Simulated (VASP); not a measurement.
# GaSb (Immm) in VASP: notebook

GaSb is run at these levels: LDA; tasks: single point.

Everything below comes from runs of VASP 6.6.1. Logs are shortened: lines on timing, memory, paths and dates and some standing lists are left out, and cuts for length are marked.

## Step 1: The cell of the first run

The structure is orthorhombic, space group Immm (No. 71). The conventional cell has a = 3.371 Å, b = 5.218 Å, c = 5.840 Å, α = 90.00°, β = 90.00°, γ = 90.00°. Ga (site symmetry mmm) has 6 Sb at 2.92 to 3.11 Å and 2 Ga at 3.37 Å within 3.8 Å. Sb (site symmetry mmm) has 6 Ga at 2.92 to 3.11 Å and 2 Sb at 3.37 Å within 3.8 Å.

## Step 2: Single point, LDA (25.69 Å³/atom)

The input, INCAR:

```
PREC = Accurate ; ENCUT = 520
EDIFF = 1E-6 ; ISMEAR = 0
SIGMA = 0.15 ; LREAL = F
LASPH = T ; NELM = 60
ALGO = Normal ; ISIF = 2
LWAVE = F ; LCHARG = T
LELF = T ; LVHAR = T
NBANDS = 16
```

The input, KPOINTS:

```
Automatic mesh
0
Gamma
  18 18 18
```

The input, POSCAR:

```
GaSb
1.0
   -1.6856157434      2.6092404647      2.9201872885
    1.6856157434     -2.6092404647      2.9201872885
    1.6856157434      2.6092404647     -2.9201872885
Ga Sb
1 1
Direct
    0.0000000000      0.0000000000      0.0000000000
    0.5000000000      0.5000000000      0.0000000000
```

Potentials or basis: VASP PAW LDA potentials, release 64 (Ga_d, Sb).

Command:

```sh
cat potpaw_LDA.64/Ga_d/POTCAR potpaw_LDA.64/Sb/POTCAR > POTCAR
mpirun -np 1 vasp_std > vasp.out
```

OUTCAR:

```text
PREC = Accurate
   ENCUT = 520
   EDIFF = 1E-6
   ISMEAR = 0
   LREAL = F
   LASPH = T
   NELM = 60
   ISIF = 2

 ion  position               nearest neighbor table
   1  0.000  0.000  0.000-   2 2.92   2 2.92   2 3.11   2 3.11   2 3.11   2 3.11
   2  0.500  0.500  0.000-   1 2.92   1 2.92   1 3.11   1 3.11   1 3.11   1 3.11

  LATTYP: Found a body centered orthorhombic cell.
 ALAT       =     3.3712314868
 B/A-ratio  =     1.5479450017
 C/A-ratio  =     1.7324157655

  Lattice vectors:

 A1 = (  -1.6856157434,   2.6092404647,   2.9201872885)
 A2 = (   1.6856157434,  -2.6092404647,   2.9201872885)
 A3 = (   1.6856157434,   2.6092404647,  -2.9201872885)

Analysis of symmetry for initial positions (statically):
=====================================================================
 Subroutine PRICEL returns:
 Original cell was already a primitive cell.

 Routine SETGRP: Setting up the symmetry group for a
 body centered orthorhombic supercell.

 Subroutine GETGRP returns: Found  8 space group operations
 (whereof  8 operations were pure point group operations)
 out of a pool of  8 trial point group operations.

The static configuration has the point symmetry D_2h.

Analysis of symmetry for dynamics (positions and initial velocities):
=====================================================================
 Subroutine PRICEL returns:
 Original cell was already a primitive cell.

 Routine SETGRP: Setting up the symmetry group for a
 body centered orthorhombic supercell.

 Subroutine GETGRP returns: Found  8 space group operations
 (whereof  8 operations were pure point group operations)
 out of a pool of  8 trial point group operations.

The dynamic configuration has the point symmetry D_2h.

 Subroutine INISYM returns: Found  8 space group operations
 (whereof  8 operations are pure point group operations),
 and found     1 'primitive' translations

----------------------------------------------------------------------------------------

                                     Primitive cell

  volume of cell :      51.3740

  direct lattice vectors                    reciprocal lattice vectors
    -1.685615743  2.609240465  2.920187289     0.000000000  0.191626646  0.171221895
     1.685615743 -2.609240465  2.920187289     0.296627510  0.000000000  0.171221895
     1.685615743  2.609240465 -2.920187289     0.296627510  0.191626646  0.000000000

  length of vectors
     4.263441103  4.263441103  4.263441103     0.256978032  0.342497907  0.353141121

  position of ions in fractional coordinates (direct lattice)
     0.000000000  0.000000000  0.000000000
     0.500000000  0.500000000  0.000000000

  ion indices of the primitive-cell ions
   primitive index   ion index
                 1           1
                 2           2

----------------------------------------------------------------------------------------

 KPOINTS: Automatic mesh

Automatic generation of k-mesh.
 Grid dimensions read from file:
 generate k-points for:   18   18   18

 Generating k-lattice:

  Cartesian coordinates                     Fractional coordinates (reciprocal lattice)
     0.000000000  0.010645925  0.009512327     0.055555556  0.000000000 -0.000000000
     0.016479306  0.000000000  0.009512327     0.000000000  0.055555556 -0.000000000
     0.016479306  0.010645925  0.000000000     0.000000000  0.000000000  0.055555556

  Length of vectors
     0.014276557  0.019027662  0.019618951

  Shift w.r.t. Gamma in fractional coordinates (k-lattice)
     0.000000000  0.000000000  0.000000000

 Subroutine IBZKPT returns following result:
 ===========================================

 Found    865 irreducible k-points:

 Following reciprocal coordinates:
            Coordinates               Weight
  0.000000  0.000000  0.000000      1.000000
  0.055556  0.000000  0.000000      4.000000
  0.111111  0.000000  0.000000      4.000000
  0.166667 -0.000000  0.000000      4.000000
  0.222222  0.000000  0.000000      4.000000
  0.277778 -0.000000  0.000000      4.000000
[... 16 lines left out ...]
 -0.333333  0.055556 -0.000000      8.000000
 -0.277778  0.055556 -0.000000      8.000000
 [... further k-points ...]
   k-points           NKPTS =    865   k-points in BZ     NKDIM =    865   number of bands    NBANDS=     16
   number of dos      NEDOS =    301   number of ions     NIONS =      2
   total plane-waves  NPLWV =  32768
   dimension x,y,z NGX =    32 NGY =   32 NGZ =   32
   dimension x,y,z NGXF=    64 NGYF=   64 NGZF=   64
   ions per type =               1   1
   NGX,Y,Z   is equivalent  to a cutoff of  12.48, 12.48, 12.48 a.u.
   NGXF,Y,Z  is equivalent  to a cutoff of  24.96, 24.96, 24.96 a.u.
 SYSTEM =  unknown system
   PREC   = accura    normal or accurate (medium, high low for compatibility)
   ISTART =      0    job   : 0-new  1-cont  2-samecut
   ICHARG =      2    charge: 1-file 2-atom 10-const
   ISPIN  =      1    spin polarized calculation?
   LNONCOLLINEAR =      F non collinear calculations
   LSORBIT =      F    spin-orbit coupling
   LASPH  =      T    aspherical Exc in radial PAW
   ENCUT  =  520.0 eV  38.22 Ry    6.18 a.u.   7.93  7.93  7.93*2*pi/ulx,y,z
   NELM   =     60;   NELMIN=  2; NELMDL= -5     # of ELM steps
   EDIFF  = 0.1E-05   stopping-criterion for ELM
   LREAL  =      F    real-space projection
   EDIFFG = 0.1E-04   stopping-criterion for IOM
   NSW    =      0    number of steps for IOM
   IBRION =     -1    ionic relax: 0-MD 1-quasi-New 2-CG
   NFREE  =      0    steps in history (QN), initial steepest desc. (CG)
   ISIF   =      2    stress and relaxation
   ISYM   =      2    0-nonsym 1-usesym 2-fastsym
   POTIM  = 0.5000    time-step for ionic-motion
   TEBEG  =    0.0;   TEEND  =   0.0 temperature during run
   PSTRESS=    0.0 pullay stress
   NELECT =      18.0000    total number of electrons
   NUPDOWN=      -1.0000    fix difference up-down
   EMIN   =  10.00;   EMAX   =-10.00  energy-range for DOS
   EFERMI =   0.00;   METHOD = LEGACY
   ISMEAR =     0;   SIGMA  =   0.15  broadening in eV -4-tet -1-fermi 0-gaus
   EFERMI_NEDOS =   21; number of points for ismear=-14 and -15
   IALGO  =     38    algorithm
   IMIX   =      4    mixing-type and parameters
     AMIX     =   0.40;   BMIX     =  1.00
     AMIX_MAG =   1.60;   BMIX_MAG =  1.00
  volume/ion in A,a.u.               =      25.69       173.34
  Fermi-wavevector in a.u.,A,eV,Ry     =   1.154121  2.180972 18.122885  1.331994
  Thomas-Fermi vector in A             =   2.290760
   LORBIT       =      0    0 simple, 1 ext, 2 COOP (PROOUT), +10 PAW based schemes
   GGA     = CA    functional components
   LHFCALC =     F    Hartree Fock is set to
   AEXX    =    0.0000 exact exchange contribution
   IVDW    =     0    specifies the selected vdW correction
   LEPSILON=     F    determine dielectric tensor
   LRPA    =     F    only Hartree local field effects (RPA)
 non-spin polarized calculation
 Gauss-broadening in eV      SIGMA  =   0.15
  energy-cutoff  :      520.00
  volume of cell :       51.37
 maximum number of plane-waves:      1416
   NGX = 15   NGY = 15   NGZ = 15

 number of electron      17.9999998 magnetization

 Free energy of the ion-electron system (eV)
  ---------------------------------------------------
  ext. energy  EPLUGINS =         0.00000000
  ---------------------------------------------------
  free energy    TOTEN  =        -8.20805206 eV

  energy without entropy =       -8.19798381  energy(sigma->0) =       -8.20301793

 E-fermi :   5.6340     XC(G=0): -10.1769

 val. band max:        5.6293994450   @ k =   0.1111   0.0556   0.0556
 cond. band min:       5.6342397237   @ k =   0.5000  -0.2222   0.1111
 fundamental gap:      0.0048402787
 Fermi energy:         5.6340362999

 k-point     1 :       0.0000    0.0000    0.0000
  band No.  band energies     occupation
      1      -9.2635      2.00000
      2      -9.2098      2.00000
      3      -9.2027      2.00000
      4      -9.1981      2.00000
      5      -9.1816      2.00000
      6      -5.7972      2.00000
[... 8 lines left out ...]
     15      14.2672      0.00000
     16      14.9774      0.00000

 k-point     2 :       0.0556    0.0000    0.0000
  band No.  band energies     occupation
      1      -9.2634      2.00000
      2      -9.2098      2.00000
      3      -9.2031      2.00000
      4      -9.1978      2.00000
      5      -9.1815      2.00000
      6      -5.7705      2.00000
[... 8 lines left out ...]
     15      14.2601      0.00000
     16      15.1698      0.00000

 k-point     3 :       0.1111    0.0000    0.0000
  band No.  band energies     occupation
      1      -9.2631      2.00000
      2      -9.2098      2.00000
      3      -9.2045      2.00000
      4      -9.1970      2.00000
      5      -9.1813      2.00000
      6      -5.6908      2.00000
[... 8 lines left out ...]
     15      14.1292      0.00000
     16      15.7102      0.00000

 k-point     4 :       0.1667   -0.0000    0.0000
  band No.  band energies     occupation
      1      -9.2628      2.00000
      2      -9.2098      2.00000
      3      -9.2065      2.00000
      4      -9.1956      2.00000
      5      -9.1809      2.00000
      6      -5.5597      2.00000
[... 8 lines left out ...]
     15      13.9357      0.00000
     16      16.0221      0.00000
[... 324 lines left out ...]
 k-point    22 :      -0.3889    0.0556   -0.0000
  band No.  band energies     occupation
      1      -9.2593      2.00000
      2      -9.2153      2.00000
      3      -9.2113      2.00000
      4      -9.1897      2.00000
      5      -9.1800      2.00000
      6      -4.7198      2.00000
[... 8 lines left out ...]
     15      14.4880      0.00000
     16      15.0089      0.00000

 k-point    23 :      -0.3333    0.0556   -0.0000
  band No.  band energies     occupation
      1      -9.2596      2.00000
      2      -9.2135      2.00000
      3      -9.2108      2.00000
      4      -9.1912      2.00000
      5      -9.1804      2.00000
      6      -4.9768      2.00000
[... 8 lines left out ...]
     15      14.0945      0.00000
     16      15.1232      0.00000

 k-point    24 :      -0.2778    0.0556   -0.0000
  band No.  band energies     occupation
      1      -9.2599      2.00000
      2      -9.2122      2.00000
      3      -9.2095      2.00000
      4      -9.1929      2.00000
      5      -9.1810      2.00000
      6      -5.2162      2.00000
[... 8 lines left out ...]
     15      14.2021      0.00000
     16      15.3904      0.00000

 [... further k-points ...]

------------------------ aborting loop because EDIFF is reached ----------------------------------------

  FORCE on cell =-STRESS in cart. coord.  units (eV):
  Direction    XX          YY          ZZ          XY          YZ          ZX
  --------------------------------------------------------------------------------------
  -------------------------------------------------------------------------------------
  Total       -2.3327150     -2.2013655     -2.0630046      0.0000000      0.0000000      0.0000000
  in kB      -72.7493119    -68.6529755    -64.3379752      0.0000000      0.0000000      0.0000000
  external PRESSURE =     -68.5800875 kB  Pullay stress =       0.0000000 kB

 VOLUME and BASIS-vectors are now :
 -----------------------------------------------------------------------------
  energy-cutoff  :      520.00
  volume of cell :       51.37
      direct lattice vectors                 reciprocal lattice vectors
    -1.685615743  2.609240465  2.920187289     0.000000000  0.191626646  0.171221895
     1.685615743 -2.609240465  2.920187289     0.296627510  0.000000000  0.171221895
     1.685615743  2.609240465 -2.920187289     0.296627510  0.191626646  0.000000000

 POSITION                                       TOTAL-FORCE (eV/Angst)
 -----------------------------------------------------------------------------------
      0.00000      0.00000      0.00000         0.000000      0.000000      0.000000
      0.00000      0.00000      2.92019        -0.000000     -0.000000     -0.000000
 -----------------------------------------------------------------------------------
    total drift:                               -0.000000     -0.000000     -0.000000

  FREE ENERGIE OF THE ION-ELECTRON SYSTEM (eV)
  ---------------------------------------------------
  free  energy   TOTEN  =        -8.2080520641 eV

  energy  without entropy=       -8.1979838059  energy(sigma->0) =       -8.20301793
```

Run time: 2.8 min. Hardware: 1 thread of Intel Xeon 6975P-C (Granite Rapids), shared host; peak memory 0.78 GiB.

What came out:

- Free energy: -8.2081 eV
- Pressure: -6.9 GPa
- Band gap on the k mesh: zero (bands 9 and 10 overlap by 4.86 eV)

Caveat: the cell stands under tension; spin-orbit coupling is left out, which moves the levels of the heavy elements.

## Step 3: Single point, LDA (25.69 Å³/atom)

The input, INCAR:

```
PREC = Accurate ; ENCUT = 520
EDIFF = 1E-6 ; ISMEAR = 0
SIGMA = 0.15 ; LREAL = F
LASPH = T ; NELM = 100
ALGO = Normal ; ISIF = 2
LWAVE = F ; LCHARG = F
NBANDS = 16
```

The input, KPOINTS:

```
regular mesh
0
Gamma
  18 18 18
```

The input, POSCAR:

```
GaSb
1.0
   -1.6265614289      2.6561840207      2.9727251735
    1.6265614289     -2.6561840207      2.9727251735
    1.6265614289      2.6561840207     -2.9727251735
Ga Sb
1 1
Direct
    0.0000000000      0.0000000000      0.0000000000
    0.5000000000      0.5000000000      0.0000000000
```

Potentials or basis: VASP PAW LDA potentials, release 64 (Ga_d, Sb).

Command:

```sh
cat potpaw_LDA.64/Ga_d/POTCAR potpaw_LDA.64/Sb/POTCAR > POTCAR
mpirun -np 1 vasp_std > vasp.out
```

Run time: 2.8 min. Hardware: 1 thread of Intel Xeon 6975P-C (Granite Rapids), shared host; peak memory 0.76 GiB.

The run converged. Its results:

* Free energy: -8.2054 eV
* Pressure: -6.9 GPa
* Band gap on the k mesh: zero (bands 9 and 10 overlap by 4.64 eV)

Stress tensor (GPa, compression positive):
```
-6.22  0.00  0.00
 0.00 -6.74  0.00
 0.00  0.00 -7.76
```

Levels at points of the mesh, in eV from the Fermi level:
```
           k point  band 7  band 8  band 9  band 10  band 11  band 12
(0.00, 0.00, 0.00)   -3.13   -1.90   -1.24     3.73     4.36     5.69
(0.50, 0.00, 0.00)   -7.60   -0.09    1.52     2.23     2.92     3.93
(0.00, 0.50, 0.00)   -5.88   -1.65   -0.24    -0.14     1.20     2.36
(0.50, 0.50, 0.00)   -4.60   -3.38   -1.96    -1.60     3.44     4.14
(0.50, 0.50, 0.50)   -5.58   -4.64   -4.27     2.50     6.43     9.05
```

Caveat: the cell stands under tension; spin-orbit coupling is left out, which moves the levels of the heavy elements.
